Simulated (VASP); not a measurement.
# Sc (P6/mmm) in VASP: a series of runs

The runs below take Sc through single point, relaxation of cell and atoms, with r2SCAN.

Everything below comes from runs of VASP 6.6.1. Logs are shortened: lines on timing, memory, paths and dates and some standing lists are left out, and cuts for length are marked.

### Step 1. The cell of the first run

It takes space group P6/mmm (No. 191, hexagonal). The conventional cell has a = 5.137 Å, b = 5.137 Å, c = 3.225 Å, α = 90.00°, β = 90.00°, γ = 120.00°. Sc (site symmetry 6/mmm) has 14 Sc at 3.22 to 3.38 Å within 4.2 Å. Within 3.9 Å of Sc (site symmetry -6m2) lie 11 Sc at 2.97 to 3.38 Å.

This isn't the form of Sc at room conditions, which is hcp.

### Step 2. Single point, r2SCAN

POSCAR

```
Sc
1.0
    5.1370644536      0.0000000000      0.0000000000
   -2.5685322268      4.4488283177      0.0000000000
    0.0000000000      0.0000000000      3.2247881235
Sc
3
Direct
    0.0000000000      0.0000000000      0.0000000000
    0.3333333333      0.6666666667      0.5000000000
    0.6666666667      0.3333333333      0.5000000000
```

INCAR.step1

```
SYSTEM = Sc
ALGO = Normal ; EDIFF = 1E-4
ENCUT = 520 ; GGA = PE
ISMEAR = 0 ; LASPH = .TRUE.
LCHARG = .FALSE. ; LREAL = .FALSE.
LWAVE = .TRUE. ; NBANDS = 24
NELM = 80 ; PREC = Accurate
SIGMA = 0.1
```

INCAR.step2

```
SYSTEM = Sc
ALGO = Normal ; EDIFF = 1E-7
ENCUT = 520 ; ISIF = 2
ISMEAR = 0 ; ISTART = 1
LASPH = .TRUE. ; LCHARG = .FALSE.
LMIXTAU = .TRUE. ; LREAL = .FALSE.
LWAVE = .FALSE. ; METAGGA = R2SCAN
NBANDS = 24 ; NELM = 80
PREC = Accurate ; SIGMA = 0.1
```

KPOINTS

```
k-points
0
G
  6 6 6
  0 0 0
```

Potentials or basis: VASP PAW PBE potentials, release 64 (Sc_sv).

On the command line:

```
$ cat potpaw_PBE.64/Sc_sv/POTCAR > POTCAR
$ cp INCAR.step1 INCAR
$ mpirun -np 1 vasp_std > vasp.out
$ cp INCAR.step2 INCAR
$ mpirun -np 1 vasp_std > vasp.out
```

OUTCAR:

```text
SYSTEM = Sc
   EDIFF = 1E-7
   ENCUT = 520
   ISIF = 2
   ISMEAR = 0
   ISTART = 1
   LASPH = .TRUE.
   LREAL = .FALSE.
   METAGGA = R2SCAN
   NELM = 80
   PREC = Accurate

 ion  position               nearest neighbor table
   1  0.000  0.000  0.000-   2 3.38   3 3.38   2 3.38   3 3.38   3 3.38   3 3.38   2 3.38   2 3.38
                             3 3.38   3 3.38   2 3.38   2 3.38
   2  0.333  0.667  0.500-   3 2.97   3 2.97   3 2.97   1 3.38   1 3.38   1 3.38   1 3.38   1 3.38
                             1 3.38
   3  0.667  0.333  0.500-   2 2.97   2 2.97   2 2.97   1 3.38   1 3.38   1 3.38   1 3.38   1 3.38
                             1 3.38

  LATTYP: Found a hexagonal cell.
 ALAT       =     5.1370644536
 C/A-ratio  =     0.6277492044

  Lattice vectors:

 A1 = (   5.1370644536,   0.0000000000,   0.0000000000)
 A2 = (  -2.5685322268,   4.4488283177,   0.0000000000)
 A3 = (   0.0000000000,   0.0000000000,   3.2247881235)

Analysis of symmetry for initial positions (statically):
=====================================================================
 Subroutine PRICEL returns:
 Original cell was already a primitive cell.

 Routine SETGRP: Setting up the symmetry group for a
 hexagonal supercell.

 Subroutine GETGRP returns: Found 24 space group operations
 (whereof 24 operations were pure point group operations)
 out of a pool of 24 trial point group operations.

The static configuration has the point symmetry D_6h.

Analysis of symmetry for dynamics (positions and initial velocities):
=====================================================================
 Subroutine PRICEL returns:
 Original cell was already a primitive cell.

 Routine SETGRP: Setting up the symmetry group for a
 hexagonal supercell.

 Subroutine GETGRP returns: Found 24 space group operations
 (whereof 24 operations were pure point group operations)
 out of a pool of 24 trial point group operations.

The dynamic configuration has the point symmetry D_6h.

 Subroutine INISYM returns: Found 24 space group operations
 (whereof 24 operations are pure point group operations),
 and found     1 'primitive' translations

----------------------------------------------------------------------------------------

                                     Primitive cell

  volume of cell :      73.6990

  direct lattice vectors                    reciprocal lattice vectors
     5.137064454  0.000000000  0.000000000     0.194663705  0.112389143  0.000000000
    -2.568532227  4.448828318  0.000000000     0.000000000  0.224778285  0.000000000
     0.000000000  0.000000000  3.224788124     0.000000000  0.000000000  0.310097892

  length of vectors
     5.137064454  5.137064454  3.224788124     0.224778285  0.224778285  0.310097892

  position of ions in fractional coordinates (direct lattice)
     0.000000000  0.000000000  0.000000000
     0.333333333  0.666666667  0.500000000
     0.666666667  0.333333333  0.500000000

  ion indices of the primitive-cell ions
   primitive index   ion index
                 1           1
                 2           2
                 3           3

----------------------------------------------------------------------------------------

 KPOINTS: k-points

Automatic generation of k-mesh.
 Grid dimensions read from file:
 generate k-points for:    6    6    6

 Generating k-lattice:

  Cartesian coordinates                     Fractional coordinates (reciprocal lattice)
     0.032443951  0.018731524  0.000000000     0.166666667 -0.000000000  0.000000000
     0.000000000  0.037463048  0.000000000     0.000000000  0.166666667  0.000000000
     0.000000000  0.000000000  0.051682982     0.000000000  0.000000000  0.166666667

  Length of vectors
     0.037463048  0.037463048  0.051682982

  Shift w.r.t. Gamma in fractional coordinates (k-lattice)
     0.000000000  0.000000000  0.000000000

 Subroutine IBZKPT returns following result:
 ===========================================

 Found     28 irreducible k-points:

 Following reciprocal coordinates:
            Coordinates               Weight
  0.000000  0.000000  0.000000      1.000000
  0.166667 -0.000000  0.000000      6.000000
  0.333333 -0.000000  0.000000      6.000000
  0.500000 -0.000000  0.000000      3.000000
  0.166667  0.166667  0.000000      6.000000
  0.333333  0.166667  0.000000     12.000000
[... 16 lines left out ...]
  0.166667 -0.000000  0.500000      6.000000
  0.333333 -0.000000  0.500000      6.000000
 [... further k-points ...]
   k-points           NKPTS =     28   k-points in BZ     NKDIM =     28   number of bands    NBANDS=     24
   number of dos      NEDOS =    301   number of ions     NIONS =      3
   total plane-waves  NPLWV =  38400
   dimension x,y,z NGX =    40 NGY =   40 NGZ =   24
   dimension x,y,z NGXF=    80 NGYF=   80 NGZF=   48
   ions per type =               3
   NGX,Y,Z   is equivalent  to a cutoff of  12.94, 12.94, 12.37 a.u.
   NGXF,Y,Z  is equivalent  to a cutoff of  25.89, 25.89, 24.75 a.u.
 SYSTEM =  Sc
   PREC   = accura    normal or accurate (medium, high low for compatibility)
   ISTART =      1    job   : 0-new  1-cont  2-samecut
   ICHARG =      0    charge: 1-file 2-atom 10-const
   ISPIN  =      1    spin polarized calculation?
   LNONCOLLINEAR =      F non collinear calculations
   LSORBIT =      F    spin-orbit coupling
   LASPH  =      T    aspherical Exc in radial PAW
   ENCUT  =  520.0 eV  38.22 Ry    6.18 a.u.   9.55  9.55  6.00*2*pi/ulx,y,z
   NELM   =     80;   NELMIN=  2; NELMDL=  0     # of ELM steps
   EDIFF  = 0.1E-06   stopping-criterion for ELM
   LREAL  =      F    real-space projection
   EDIFFG = 0.1E-05   stopping-criterion for IOM
   NSW    =      0    number of steps for IOM
   IBRION =     -1    ionic relax: 0-MD 1-quasi-New 2-CG
   NFREE  =      0    steps in history (QN), initial steepest desc. (CG)
   ISIF   =      2    stress and relaxation
   ISYM   =      2    0-nonsym 1-usesym 2-fastsym
   POTIM  = 0.5000    time-step for ionic-motion
   TEBEG  =    0.0;   TEEND  =   0.0 temperature during run
   PSTRESS=    0.0 pullay stress
   NELECT =      33.0000    total number of electrons
   NUPDOWN=      -1.0000    fix difference up-down
   EMIN   =  10.00;   EMAX   =-10.00  energy-range for DOS
   EFERMI =   0.00;   METHOD = LEGACY
   ISMEAR =     0;   SIGMA  =   0.10  broadening in eV -4-tet -1-fermi 0-gaus
   EFERMI_NEDOS =   21; number of points for ismear=-14 and -15
   IALGO  =     38    algorithm
   IMIX   =      4    mixing-type and parameters
     AMIX     =   0.40;   BMIX     =  1.00
     AMIX_MAG =   1.60;   BMIX_MAG =  1.00
  volume/ion in A,a.u.               =      24.57       165.78
  Fermi-wavevector in a.u.,A,eV,Ry     =   1.252446  2.366779 21.342370  1.568620
  Thomas-Fermi vector in A             =   2.386346
   LORBIT       =      0    0 simple, 1 ext, 2 COOP (PROOUT), +10 PAW based schemes
   METAGGA = R2SCAN    functional components
   LHFCALC =     F    Hartree Fock is set to
   AEXX    =    0.0000 exact exchange contribution
   IVDW    =     0    specifies the selected vdW correction
   LEPSILON=     F    determine dielectric tensor
   LRPA    =     F    only Hartree local field effects (RPA)
 non-spin polarized calculation
 Gauss-broadening in eV      SIGMA  =   0.10
  energy-cutoff  :      520.00
  volume of cell :       73.70
 maximum number of plane-waves:      2004
 NGX is ok and might be reduce to    40
   NGX = 19   NGY = 19   NGZ = 11

 number of electron      33.0000005 magnetization

 Free energy of the ion-electron system (eV)
  ---------------------------------------------------
  ext. energy  EPLUGINS =         0.00000000
  ---------------------------------------------------
  free energy    TOTEN  =       -33.94450246 eV

  energy without entropy =      -33.91984521  energy(sigma->0) =      -33.93217383

 E-fermi :   3.7156     XC(G=0): -10.6095

 val. band max:        3.6799783643   @ k =   0.3333  -0.0000   0.3333
 cond. band min:       3.7238352736   @ k =   0.3333  -0.0000   0.1667
 fundamental gap:      0.0438569093
 Fermi energy:         3.7156205348

 k-point     1 :       0.0000    0.0000    0.0000
  band No.  band energies     occupation
      1     -47.8431      2.00000
      2     -47.7428      2.00000
      3     -47.7271      2.00000
      4     -25.6373      2.00000
      5     -25.6373      2.00000
      6     -25.4707      2.00000
[... 16 lines left out ...]
     23       6.2702      0.00000
     24       6.2718      0.00000

 k-point     2 :       0.1667   -0.0000    0.0000
  band No.  band energies     occupation
      1     -47.8363      2.00000
      2     -47.7483      2.00000
      3     -47.7285      2.00000
      4     -25.6648      2.00000
      5     -25.6401      2.00000
      6     -25.4363      2.00000
[... 16 lines left out ...]
     23       6.0180      0.00000
     24       6.1890      0.00000

 k-point     3 :       0.3333   -0.0000    0.0000
  band No.  band energies     occupation
      1     -47.8189      2.00000
      2     -47.7630      2.00000
      3     -47.7313      2.00000
      4     -25.7044      2.00000
      5     -25.6108      2.00000
      6     -25.3777      2.00000
[... 16 lines left out ...]
     23       6.0284      0.00000
     24       6.6811      0.00000
[... 514 lines left out ...]
 k-point    23 :       0.1667   -0.0000    0.5000
  band No.  band energies     occupation
      1     -47.8058      2.00000
      2     -47.7261      2.00000
      3     -47.7116      2.00000
      4     -25.6279      2.00000
      5     -25.6129      2.00000
      6     -25.5933      2.00000
[... 16 lines left out ...]
     23       7.3908      0.00000
     24       7.4546      0.00000

 k-point    24 :       0.3333   -0.0000    0.5000
  band No.  band energies     occupation
      1     -47.7921      2.00000
      2     -47.7399      2.00000
      3     -47.7116      2.00000
      4     -25.6307      2.00000
      5     -25.6278      2.00000
      6     -25.5936      2.00000
[... 16 lines left out ...]
     23       6.8952      0.00000
     24       7.2730      0.00000

 [... further k-points ...]

------------------------ aborting loop because EDIFF is reached ----------------------------------------

  FORCE on cell =-STRESS in cart. coord.  units (eV):
  Direction    XX          YY          ZZ          XY          YZ          ZX
  --------------------------------------------------------------------------------------
  -------------------------------------------------------------------------------------
  Total        0.2319542      0.2319542      0.1109142      0.0000000     -0.0000000      0.0000000
  in kB        5.0425597      5.0425597      2.4112140      0.0000000     -0.0000000      0.0000000
  external PRESSURE =       4.1654445 kB  Pullay stress =       0.0000000 kB

 VOLUME and BASIS-vectors are now :
 -----------------------------------------------------------------------------
  energy-cutoff  :      520.00
  volume of cell :       73.70
      direct lattice vectors                 reciprocal lattice vectors
     5.137064454  0.000000000  0.000000000     0.194663705  0.112389143  0.000000000
    -2.568532227  4.448828318  0.000000000     0.000000000  0.224778285  0.000000000
     0.000000000  0.000000000  3.224788124     0.000000000  0.000000000  0.310097892

 POSITION                                       TOTAL-FORCE (eV/Angst)
 -----------------------------------------------------------------------------------
      0.00000      0.00000      0.00000         0.000000      0.000000      0.000000
     -0.00000      2.96589      1.61239         0.000000      0.000000      0.000000
      2.56853      1.48294      1.61239        -0.000000     -0.000000     -0.000000
 -----------------------------------------------------------------------------------
    total drift:                               -0.000000      0.000000      0.000000

  FREE ENERGIE OF THE ION-ELECTRON SYSTEM (eV)
  ---------------------------------------------------
  free  energy   TOTEN  =       -33.9445024619 eV

  energy  without entropy=      -33.9198452070  energy(sigma->0) =      -33.93217383
```

It took 7.7 min on 1 thread of Oxide Virtual Turin-like, shared host; peak memory 0.18 GiB.

Results:

| Property | Result |
| --- | --- |
| Free energy | -33.9445 eV |
| Pressure | 0.4 GPa |
| Band gap on the k mesh | zero (an odd number of electrons rules out a gap without spin polarisation) |

Stress tensor (GPa, compression positive):
```
0.50 0.00 0.00
0.00 0.50 0.00
0.00 0.00 0.24
```

Caveat: the PAW data sets were made with another functional, which shifts forces and pressure a little.

### Step 3. Relaxation of cell and atoms, r2SCAN

This run uses another cell than the first one, of 19.31 Å³/atom.

POSCAR

```
Sc
1.0
    4.7645124357      0.0000000000      0.0000000000
   -2.3822562178      4.1261888060      0.0000000000
    0.0000000000      0.0000000000      2.9460598310
Sc
3
Direct
    0.0000000000      0.0000000000      0.0000000000
    0.3333333333      0.6666666667      0.5000000000
    0.6666666667      0.3333333333      0.5000000000
```

INCAR.step1

```
SYSTEM = Sc
ALGO = Normal ; EDIFF = 1E-4
ENCUT = 600 ; GGA = PE
ISMEAR = 0 ; LASPH = .TRUE.
LCHARG = .FALSE. ; LREAL = .FALSE.
LWAVE = .TRUE. ; NELM = 80
PREC = Accurate ; SIGMA = 0.1
```

INCAR.step2

```
SYSTEM = Sc
ALGO = Normal ; EDIFF = 1E-7
EDIFFG = -0.05 ; ENCUT = 600
IBRION = 2 ; ISIF = 3
ISMEAR = 0 ; ISTART = 1
LASPH = .TRUE. ; LCHARG = .FALSE.
LMIXTAU = .TRUE. ; LREAL = .FALSE.
LWAVE = .FALSE. ; METAGGA = R2SCAN
NELM = 80 ; NSW = 80
PREC = Accurate ; SIGMA = 0.1
```

KPOINTS is that of step 2.

Potentials or basis: VASP PAW PBE potentials, release 64 (Sc_sv).

On the command line:

```
$ cat potpaw_PBE.64/Sc_sv/POTCAR > POTCAR
$ cp INCAR.step1 INCAR
$ mpirun -np 1 vasp_std > vasp.out
$ cp INCAR.step2 INCAR
$ mpirun -np 1 vasp_std > vasp.out
```

It took 28 min on 1 thread of Oxide Virtual Turin-like, shared host; peak memory 0.19 GiB.

The run converged. Its results:

- Free energy: -33.9412 eV
- Relaxed volume: 24.76 Å³/atom
- Relaxed cell: a = 5.161 Å, b = 5.161 Å, c = 3.220 Å, α = 90.00°, β = 90.00°, γ = 120.00°
- Space group after relaxing (to 0.1 Å): P6/mmm (No. 191)
- Energy gained by relaxing: 292.8 meV/atom
- Ionic steps: 5
- Pressure after relaxing: 0.0 GPa
- Band gap on the k mesh: zero (an odd number of electrons rules out a gap without spin polarisation)

Stress tensor (GPa, compression positive):
```
-0.09  0.00  0.00
 0.00 -0.09  0.00
 0.00  0.00  0.19
```

The path:
```
step  energy change (eV)  largest force (eV/Å)  pressure (GPa)  volume (Å³)
   1              0.0000                0.0000           20.15        57.92
   2             -0.7928                0.0000           -3.97        80.75
   3             -0.8777                0.0000            0.08        74.22
   4             -0.8776                0.0000           -0.19        74.58
   5             -0.8784                0.0000            0.01        74.28
```

Final structure:
```cif
data_structure
_symmetry_space_group_name_H-M 'P 1'
_symmetry_Int_Tables_number 1
_cell_length_a 5.1614
_cell_length_b 5.1614
_cell_length_c 3.2196
_cell_angle_alpha 90.000
_cell_angle_beta 90.000
_cell_angle_gamma 120.000
_cell_volume 74.28
loop_
_atom_site_label
_atom_site_type_symbol
_atom_site_fract_x
_atom_site_fract_y
_atom_site_fract_z
_atom_site_occupancy
Sc1 Sc 0.00000 0.00000 0.00000 1
Sc2 Sc 0.33333 0.66667 0.50000 1
Sc3 Sc 0.66667 0.33333 0.50000 1
```

Levels at points of the mesh, in eV from the Fermi level:
```
           k point  band 15  band 16  band 17  band 18  band 19  band 20
(0.00, 0.00, 0.00)    -0.15    -0.15    -0.05    -0.05     0.81     1.82
(0.50, 0.00, 0.00)    -1.63     0.46     0.62     0.75     0.81     1.11
(0.00, 0.00, 0.50)    -0.88    -0.88    -0.53    -0.53     1.69     1.69
(0.50, 0.00, 0.50)    -0.73    -0.46    -0.16    -0.06     0.95     1.44
```

Caveat: the volume moved by over 15 % at a fixed basis, so the end points are rough; the PAW data sets were made with another functional, which shifts forces and pressure a little.

The gap in the log of VASP goes by the Fermi energy; the results here count the filled bands.